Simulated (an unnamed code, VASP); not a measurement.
WC in VASP and in the unnamed code

```xyz
2
Lattice="2.8821 0.0000 0.0000 -1.4410 2.4959 0.0000 0.0000 0.0000 2.8239" Properties=species:S:1:pos:R:3 pbc="T T T"
W     0.0000    0.0000    0.0000
C     1.4410    0.8320    1.4119
```

Alike in both runs: task relaxation of cell and atoms; functional r2SCAN; k mesh 9 × 9 × 8; occupations gaussian, width 0.1 eV; no spin polarisation.

```csv
,VASP,unnamed code
version,VASP 6.6.1,unnamed code
potentials or method,"VASP PAW PBE potentials, release 64 (W_sv, C)","scalar-relativistic, plane waves, PAW"
plane-wave cutoff (eV),600,600
valence electrons in the cell,18,18
```

|  | VASP | unnamed code | unnamed code less VASP |
| --- | --- | --- | --- |
| gap on the k mesh at the Fermi level, each at its own relaxed structure (eV) | none | none | - |
| relaxed volume (Å³/atom) | 10.46 | 10.43 | -0.033 |
| relaxed length of the cell vector where the two differ most in proportion (Å) | 2.840 | 2.835 | -0.0049 |

VASP's potentials were made for PBE, not for r2SCAN. A gap of «none» marks a metal or a gap that the smearing closes.

Neither program's run includes spin-orbit coupling.

How long it took:

|  | VASP | unnamed code |
| --- | --- | --- |
| wall time | not given | 5.6 s |
| run on | 1 core | 4 threads |
| processor | Intel Xeon 6975P-C (Granite Rapids) | AMD EPYC 7R43 (Zen 3) |
| launch command | `mpirun -np 1 vasp_std > vasp.out` | `dft run input.yaml --threads 4 --pin off --max-ram 10240MiB --backend cpu --events-out ev --progress --plain --runs-dir out` |

Each time is that of a single run on a host shared with other jobs, which can slow it. The unnamed code's time covers its whole relaxation, of 4 steps. The unnamed code was a development build. These times show the scale of the cost.
